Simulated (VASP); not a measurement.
# GaN: single point with PBE

The system is GaN.

```
Ga N
1.0
     3.21843    0.00000    0.00000
    -1.60921    2.78724    0.00000
     0.00000    0.00000    5.24303
Ga N
2 2
Cartesian
  0.0000 1.8582 5.3635
  1.6092 0.9291 2.4920
  0.0000 1.8582 1.9819
  1.6092 0.9291 4.5810
```

This cell differs from its parent crystal: mode 6 (319.1 1/cm) frozen in, largest displacement +0.125 Å.

| Item | Value |
| --- | --- |
| Program | VASP 6.6.1 |
| Task | single point |
| Functional | PBE |
| Potentials or basis | VASP PAW PBE potentials, release 64 (Ga_d, N) |
| Cutoff | 520 eV |
| k mesh | 12 × 12 × 6 |
| Occupations | gaussian, width 0.05 eV |
| Spin | no spin polarisation |

* Pressure: 2.0 GPa
* Largest force: 3.771 eV/Å
* Band gap on the k mesh: 1.09 eV, direct

Forces on the atoms (eV/Å):
```
Ga   0.000  0.000 -3.771
Ga   0.000  0.000  2.805
N    0.000  0.000  0.491
N    0.000  0.000  0.475
```

Stress tensor (GPa, compression positive):
```
1.49 0.00 0.00
0.00 1.49 0.00
0.00 0.00 3.15
```

Levels at points of the mesh, in eV from the valence-band top:
```csv
k point,band 16,band 17,band 18,band 19,band 20,band 21
"(0.00, 0.00, 0.00)",-0.47,0.00,0.00,1.09,3.73,8.50
"(0.50, 0.00, 0.00)",-3.51,-2.48,-1.02,4.09,5.18,5.54
"(0.00, 0.00, 0.50)",-1.79,-0.15,-0.15,3.06,4.05,7.52
"(0.50, 0.00, 0.50)",-2.61,-1.82,-1.42,3.66,3.78,6.77
```

It took 3.1 min on 1 thread of AMD EPYC 7R13 (shared host), peak memory 0.2 GiB.

Caveat: the cell differs from its parent crystal (mode 6 (319.1 1/cm) frozen in, largest displacement +0.125 Å); forces of over 1 eV/Å act on the atoms, so gaps and moduli don't describe the material at rest.
